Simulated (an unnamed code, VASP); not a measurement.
HgTe: VASP beside the unnamed code

```xyz
6
Lattice="4.6750 0.0000 0.0000 -2.3375 4.0487 0.0000 0.0000 0.0000 10.3861" Properties=species:S:1:pos:R:3 pbc="T T T"
Hg    0.7222    1.2509    0.0000
Hg   -1.6153    2.7978    6.9240
Hg    3.2306    0.0000    3.4620
Te    1.1428    1.9794    5.1930
Te   -1.1947    2.0693    1.7310
Te    2.3894    0.0000    8.6551
```

Alike in both runs: task single point; functional r2SCAN; k mesh 6 × 6 × 4; occupations gaussian, width 0.02 eV; no spin polarisation.

```csv
,VASP,unnamed code
version,VASP 6.6.1,unnamed code
potentials or method,"VASP PAW PBE potentials, release 64 (Hg, Te)","scalar-relativistic, plane waves, PAW"
plane-wave cutoff (eV),520,500
valence electrons in the cell,54,108
```

VASP gave:

* gap on the k mesh at the Fermi level (eV): 0.94
* least direct gap on the mesh (eV): 1.11

**Question.** Estimate the unnamed code's values.

**Answer.** gap on the k mesh at the Fermi level (eV): 0.96; least direct gap on the mesh (eV): 1.13.

VASP's potentials were made for PBE, not for r2SCAN. VASP's potentials hold 54 valence electrons a cell and the unnamed code's 108, so a difference there can come from the potentials and not from the codes.

Neither program's run includes spin-orbit coupling.

Cost of the runs:

- unnamed code: 82 s of wall time on 1 thread of an Intel Xeon 6975P-C (Granite Rapids), started by `dft run input.yaml --threads 1 --pin off --max-ram 2560MiB --backend cpu --events-out ev --progress --plain --runs-dir out`.

Each run was timed once on a shared host, so it is rough. A time includes anything else that the run computed. The unnamed code was a development build. These times show the scale of the cost.
